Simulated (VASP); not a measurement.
# Fe (Fd-3m) in VASP: a series of runs

The runs below take Fe through single point, relaxation of cell and atoms, with PBE.

Everything below comes from runs of VASP 6.6.1. Logs are shortened: lines on timing, memory, paths and dates and some standing lists are left out, and cuts for length are marked.

## Step 1: The cell of the first run

It takes space group Fd-3m (No. 227, cubic). The conventional cell has a = 4.872 Å, b = 4.872 Å, c = 4.872 Å, α = 90.00°, β = 90.00°, γ = 90.00°. Fe (site symmetry -43m) has 4 Fe at 2.11 Å within 2.8 Å.

## Step 2: Single point, PBE, collinear spin, ferromagnetic start

Contents of INCAR:

```
ALGO = Normal
EDIFF = 1E-6
ENCUT = 600
GGA = PE
GGA_COMPAT = False
ISIF = 2
ISMEAR = -1
ISPIN = 2
LASPH = True
LCHARG = False
LMAXMIX = 4
LORBIT = 11
LREAL = False
LWAVE = False
MAGMOM = 3 3
NBANDS = 19
NELM = 200
PREC = Accurate
SIGMA = 0.03
```

Contents of KPOINTS:

```
k-points
0
Gamma
  13 13 13
```

Contents of POSCAR:

```
Fe
1.0
    0.0000000000      2.4361501015      2.4361501015
    2.4361501015      0.0000000000      2.4361501015
    2.4361501015      2.4361501015      0.0000000000
Fe
2
Direct
    0.0000000000      0.0000000000      0.0000000000
    0.2500000000      0.2500000000      0.2500000000
```

Potentials or basis: VASP PAW PBE potentials, release 64 (Fe).

Run with:

```bash
$ cat potpaw_PBE.64/Fe/POTCAR > POTCAR
$ mpirun -np 1 vasp_std > vasp.out
```

OUTCAR:

```text
EDIFF = 1E-6
   ENCUT = 600
   GGA = PE
   ISIF = 2
   ISMEAR = -1
   ISPIN = 2
   LASPH = True
   LORBIT = 11
   LREAL = False
   NELM = 200
   PREC = Accurate

 ion  position               nearest neighbor table
   1  0.000  0.000  0.000-   2 2.11   2 2.11   2 2.11   2 2.11
   2  0.250  0.250  0.250-   1 2.11   1 2.11   1 2.11   1 2.11

  LATTYP: Found a face centered cubic cell.
 ALAT       =     4.8723002030

  Lattice vectors:

 A1 = (   0.0000000000,   2.4361501015,   2.4361501015)
 A2 = (   2.4361501015,   0.0000000000,   2.4361501015)
 A3 = (   2.4361501015,   2.4361501015,   0.0000000000)

Analysis of symmetry for initial positions (statically):
=====================================================================
 Subroutine PRICEL returns:
 Original cell was already a primitive cell.

 Routine SETGRP: Setting up the symmetry group for a
 face centered cubic supercell.

 Subroutine GETGRP returns: Found 48 space group operations
 (whereof 24 operations were pure point group operations)
 out of a pool of 48 trial point group operations.

The static configuration has the point symmetry T_d .
 The point group associated with its full space group is O_h .

Analysis of symmetry for dynamics (positions and initial velocities):
=====================================================================
 Subroutine PRICEL returns:
 Original cell was already a primitive cell.

 Routine SETGRP: Setting up the symmetry group for a
 face centered cubic supercell.

 Subroutine GETGRP returns: Found 48 space group operations
 (whereof 24 operations were pure point group operations)
 out of a pool of 48 trial point group operations.

The dynamic configuration has the point symmetry T_d .
 The point group associated with its full space group is O_h .

Analysis of structural, dynamic, and magnetic symmetry:
=====================================================================
 Subroutine PRICEL returns:
 Original cell was already a primitive cell.

 Routine SETGRP: Setting up the symmetry group for a
 face centered cubic supercell.

 Subroutine GETGRP returns: Found 48 space group operations
 (whereof 24 operations were pure point group operations)
 out of a pool of 48 trial point group operations.

The overall configuration has the point symmetry T_d .
 The point group associated with its full space group is O_h .

 Subroutine INISYM returns: Found 48 space group operations
[... 111 lines left out ...]
   EFERMI =   0.00;   METHOD = LEGACY
   ISMEAR =    -1;   SIGMA  =   0.03  broadening in eV -4-tet -1-fermi 0-gaus
   EFERMI_NEDOS =   21; number of points for ismear=-14 and -15
   IALGO  =     38    algorithm
   IMIX   =      4    mixing-type and parameters
     AMIX     =   0.40;   BMIX     =  1.00
     AMIX_MAG =   1.60;   BMIX_MAG =  1.00
  volume/ion in A,a.u.               =      14.46        97.57
  Fermi-wavevector in a.u.,A,eV,Ry     =   1.344005  2.539801 24.576865  1.806349
  Thomas-Fermi vector in A             =   2.472033
   LORBIT       =     11    0 simple, 1 ext, 2 COOP (PROOUT), +10 PAW based schemes
   GGA     = PE    functional components
   LHFCALC =     F    Hartree Fock is set to
   AEXX    =    0.0000 exact exchange contribution
   IVDW    =     0    specifies the selected vdW correction
   LEPSILON=     F    determine dielectric tensor
   LRPA    =     F    only Hartree local field effects (RPA)
 spin polarized calculation
  energy-cutoff  :      600.00
  volume of cell :       28.92
 maximum number of plane-waves:       978
   NGX = 13   NGY = 13   NGZ = 13

 number of electron      16.0000008 magnetization       0.0004257

 number of electron      16.0000008 magnetization      -0.0001043

 Free energy of the ion-electron system (eV)
  ---------------------------------------------------
  ext. energy  EPLUGINS =         0.00000000
  ---------------------------------------------------
  free energy    TOTEN  =       -13.99567270 eV

  energy without entropy =      -13.98861305  energy(sigma->0) =      -13.99214287

 E-fermi :   3.5904     XC(G=0): -11.5181

 val. band max:        3.5796635021   @ k =   0.3077   0.1538   0.0769
 cond. band min:       3.5912052700   @ k =   0.3846   0.0000   0.0000
 fundamental gap:      0.0115417679
 Fermi energy:         3.5903936439

 spin component 1

 k-point     1 :       0.0000    0.0000    0.0000
  band No.  band energies     occupation
      1      -3.0508      1.00000
      2       0.8625      1.00000
      3       0.8625      1.00000
      4       1.1627      1.00000
      5       1.1627      1.00000
      6       1.1627      1.00000
[... 517 lines left out ...]
     18      21.9752      0.00000
     19      23.6692      0.00000

 [... further k-points ...]

 spin component 2

 k-point     1 :       0.0000    0.0000    0.0000
  band No.  band energies     occupation
      1      -3.0509      1.00000
      2       0.8625      1.00000
      3       0.8625      1.00000
      4       1.1627      1.00000
      5       1.1627      1.00000
      6       1.1627      1.00000
[... 517 lines left out ...]
     18      21.9751      0.00000
     19      23.6692      0.00000

 [... further k-points ...]
[... 5 lines left out ...]
  --------------------------------------------------------------------------------------
  -------------------------------------------------------------------------------------
  Total       -0.2669392     -0.2669392     -0.2669392     -0.0000000      0.0000000      0.0000000
  in kB      -14.7904320    -14.7904320    -14.7904320     -0.0000000      0.0000000      0.0000000
  external PRESSURE =     -14.7904320 kB  Pullay stress =       0.0000000 kB

 VOLUME and BASIS-vectors are now :
 -----------------------------------------------------------------------------
  energy-cutoff  :      600.00
  volume of cell :       28.92
      direct lattice vectors                 reciprocal lattice vectors
     0.000000000  2.436150101  2.436150101    -0.205241869  0.205241869  0.205241869
     2.436150101  0.000000000  2.436150101     0.205241869 -0.205241869  0.205241869
     2.436150101  2.436150101  0.000000000     0.205241869  0.205241869 -0.205241869

 POSITION                                       TOTAL-FORCE (eV/Angst)
 -----------------------------------------------------------------------------------
      0.00000      0.00000      0.00000         0.000000      0.000000      0.000000
      1.21808      1.21808      1.21808        -0.000000     -0.000000     -0.000000
 -----------------------------------------------------------------------------------
    total drift:                                0.000000      0.000000      0.000000

  FREE ENERGIE OF THE ION-ELECTRON SYSTEM (eV)
  ---------------------------------------------------
  free  energy   TOTEN  =       -13.9956727030 eV

  energy  without entropy=      -13.9886130459  energy(sigma->0) =      -13.99214287

 total charge

# of ion       s       p       d       tot
------------------------------------------
    1        0.584   0.437   6.462   7.482
    2        0.584   0.437   6.462   7.482
--------------------------------------------------
tot          1.168   0.873  12.924  14.965

 magnetization (x)

# of ion       s       p       d       tot
------------------------------------------
    1       -0.000  -0.000   0.000   0.000
    2       -0.000  -0.000   0.000   0.000
--------------------------------------------------
tot         -0.000  -0.000   0.000   0.000
```

stdout:

```text
POSCAR found type information on POSCAR Fe
 POSCAR found :  1 types and       2 ions
 scaLAPACK will be used
 LDA part: xc-table for (Slater+PW92), standard interpolation
 POSCAR, INCAR and KPOINTS ok, starting setup
 FFT: planning ... GRIDC
 FFT: planning ... GRID_SOFT
 FFT: planning ... GRID
 WAVECAR not read
 entering main loop
```

It took 48 s on 1 thread of Intel Xeon 6975P-C (Granite Rapids), shared host; peak memory 0.22 GiB.

Results:

```
Free energy                                           : -13.9957 eV
Pressure                                              : -1.5 GPa
Band gap on the k mesh                                : zero (filled and empty bands overlap)
Net moment                                            : 0.00 μB per cell
Valence electrons inside the program's atomic spheres : Fe 7.48
```

Caveat: the starting moments collapsed, and a magnetic state may lie lower.

## Step 3: Relaxation of cell and atoms, PBE, collinear spin, ferromagnetic start

This run uses another cell than the first one, of 18.32 Å³/atom, 1.267 times its volume.

Contents of INCAR:

```
ALGO = Normal ; EDIFF = 1E-6
EDIFFG = -0.005 ; ENCUT = 600
GGA = PE ; IBRION = 2
ISIF = 3 ; ISMEAR = -1
ISPIN = 2 ; LASPH = T
LCHARG = F ; LMAXMIX = 4
LORBIT = 11 ; LREAL = F
LWAVE = F ; MAGMOM = 3 3
NELM = 150 ; NSW = 100
PREC = Accurate ; SIGMA = 0.03
```

KPOINTS is that of step 2.

Contents of POSCAR:

```
Fe
1.0
    0.0000000000      2.6362644168      2.6362644168
    2.6362644168      0.0000000000      2.6362644168
    2.6362644168      2.6362644168      0.0000000000
Fe
2
Direct
    0.0000000000      0.0000000000      0.0000000000
    0.2500000000      0.2500000000      0.2500000000
```

Potentials or basis: VASP PAW PBE potentials, release 64 (Fe).

Run with:

```bash
$ cat potpaw_PBE.64/Fe/POTCAR > POTCAR
$ mpirun -np 1 vasp_std > vasp.out
```

OUTCAR:

```text
EDIFF = 1E-6
   EDIFFG = -0.005
   ENCUT = 600
   GGA = PE
   IBRION = 2
   ISIF = 3
   ISMEAR = -1
   ISPIN = 2
   LASPH = T
   LORBIT = 11
   LREAL = F
   NELM = 150
   NSW = 100
   PREC = Accurate

 ion  position               nearest neighbor table
   1  0.000  0.000  0.000-   2 2.28   2 2.28   2 2.28   2 2.28
   2  0.250  0.250  0.250-   1 2.28   1 2.28   1 2.28   1 2.28

  LATTYP: Found a face centered cubic cell.
 ALAT       =     5.2725288336

  Lattice vectors:

 A1 = (   0.0000000000,   2.6362644168,   2.6362644168)
 A2 = (   2.6362644168,   0.0000000000,   2.6362644168)
 A3 = (   2.6362644168,   2.6362644168,   0.0000000000)

Analysis of symmetry for initial positions (statically):
=====================================================================
 Subroutine PRICEL returns:
 Original cell was already a primitive cell.

 Routine SETGRP: Setting up the symmetry group for a
[... 1261 lines left out ...]
  free energy    TOTEN  =       -13.99894336 eV

  energy without entropy =      -13.99200103  energy(sigma->0) =      -13.99547219

 E-fermi :   3.6729     XC(G=0): -11.5682

 val. band max:        3.6613774497   @ k =   0.3077   0.1538   0.0769
 cond. band min:       3.6748963001   @ k =   0.3846   0.0000   0.0000
 fundamental gap:      0.0135188504
 Fermi energy:         3.6728529072

 spin component 1

 k-point     1 :       0.0000    0.0000    0.0000
  band No.  band energies     occupation
      1      -3.0147      1.00000
      2       0.9076      1.00000
      3       0.9076      1.00000
      4       1.2184      1.00000
      5       1.2184      1.00000
      6       1.2184      1.00000
      7       3.2865      1.00000
      8       3.2865      1.00000
      9       3.2865      1.00000
     10       4.9329      0.00000
     11       4.9329      0.00000
     12      18.0742      0.00000
[... 882 lines left out ...]
  FREE ENERGIE OF THE ION-ELECTRON SYSTEM (eV)
  ---------------------------------------------------
  free  energy   TOTEN  =       -13.9989433562 eV

  energy  without entropy=      -13.9920010288  energy(sigma->0) =      -13.99547219

 reached required accuracy - stopping structural energy minimisation

 total charge

# of ion       s       p       d       tot
------------------------------------------
    1        0.588   0.442   6.472   7.502
    2        0.588   0.442   6.472   7.502
--------------------------------------------------
tot          1.175   0.885  12.944  15.004

 magnetization (x)

# of ion       s       p       d       tot
------------------------------------------
    1       -0.000  -0.000  -0.000  -0.000
    2       -0.000  -0.000  -0.000  -0.000
--------------------------------------------------
tot         -0.000  -0.000  -0.000  -0.000
```

OSZICAR:

```text
N       E                     dE             d eps       ncg     rms          rms(c)
DAV:   1     0.898650982440E+02    0.89865E+02   -0.81129E+03  5056   0.137E+03
DAV:   2    -0.115006776975E+02   -0.10137E+03   -0.92143E+02  5040   0.235E+02
DAV:   3    -0.138600732321E+02   -0.23594E+01   -0.22819E+01  5957   0.538E+01
[... 55 lines left out ...]
       N       E                     dE             d eps       ncg     rms          rms(c)
DAV:   1    -0.139995838087E+02   -0.69327E-03   -0.10092E-02  5180   0.180E+00    0.203E-01
DAV:   2    -0.139990795223E+02    0.50429E-03   -0.34290E-03  5936   0.114E+00    0.732E-02
DAV:   3    -0.139989528867E+02    0.12664E-03   -0.40976E-04  5936   0.398E-01    0.209E-02
DAV:   4    -0.139989436896E+02    0.91971E-05   -0.97328E-06  5278   0.311E-02    0.227E-03
DAV:   5    -0.139989433562E+02    0.33342E-06   -0.35977E-07  2884   0.858E-03
   6 F= -.13998943E+02 E0= -.13995472E+02  d E =-.691253E-04  mag=    -0.0000
```

CONTCAR:

```text
Fe
   1.00000000000000
     0.0000000000000000    2.4282547942288266    2.4282547942288266
     2.4282547942288266   -0.0000000000000000    2.4282547942288266
     2.4282547942288266    2.4282547942288266   -0.0000000000000000
  Fe
     2
Direct
     0.0000000000000000    0.0000000000000000    0.0000000000000000
     0.2500000000000000    0.2500000000000000    0.2500000000000000

  0.00000000E+00  0.00000000E+00  0.00000000E+00
  0.00000000E+00  0.00000000E+00  0.00000000E+00
```

Wall time 4.1 min (1 thread of Intel Xeon 6975P-C (Granite Rapids), shared host); peak memory 0.25 GiB.

What came out:

```yaml
Free_energy: -13.9989 eV
Relaxed_volume: 14.32 Å³/atom
Relaxed_cell: a = 3.434 Å, b = 3.434 Å, c = 3.434 Å, α = 60.00°, β = 60.00°, γ = 60.00°
Space_group_after_relaxing_to_0.05_Å: Fd-3m (No. 227)
Energy_gained_by_relaxing: 340.6 meV/atom
Ionic_steps: 6
Pressure_after_relaxing: 0.0 GPa
Band_gap_on_the_k_mesh: zero (filled and empty bands overlap)
Net_moment: 0.00 μB per cell
Valence_electrons_inside_the_program's_atomic_spheres: Fe 7.50
```

Step by step:
| step | energy change (eV) | largest force (eV/Å) | pressure (GPa) | volume (Å³) |
| --- | --- | --- | --- | --- |
| 1 | 0.0000 | 0.0000 | -21.67 | 36.64 |
| 2 | -0.4036 | 0.0000 | 27.74 | 25.01 |
| 3 | -0.6812 | 0.0000 | -0.30 | 28.72 |
| 4 | -0.6812 | 0.0000 | 0.35 | 28.57 |
| 5 | -0.6812 | 0.0000 | -0.29 | 28.69 |
| 6 | -0.6813 | 0.0000 | 0.01 | 28.64 |

Final structure:
```cif
data_structure
_symmetry_space_group_name_H-M 'P 1'
_symmetry_Int_Tables_number 1
_cell_length_a 3.4341
_cell_length_b 3.4341
_cell_length_c 3.4341
_cell_angle_alpha 60.000
_cell_angle_beta 60.000
_cell_angle_gamma 60.000
_cell_volume 28.64
loop_
_atom_site_label
_atom_site_type_symbol
_atom_site_fract_x
_atom_site_fract_y
_atom_site_fract_z
_atom_site_occupancy
Fe1 Fe 0.00000 0.00000 0.00000 1
Fe2 Fe 0.25000 0.25000 0.25000 1
```

Caveat: the starting moments collapsed, and a magnetic state may lie lower; the volume moved by over 15 % at a fixed basis, so the end points are rough.
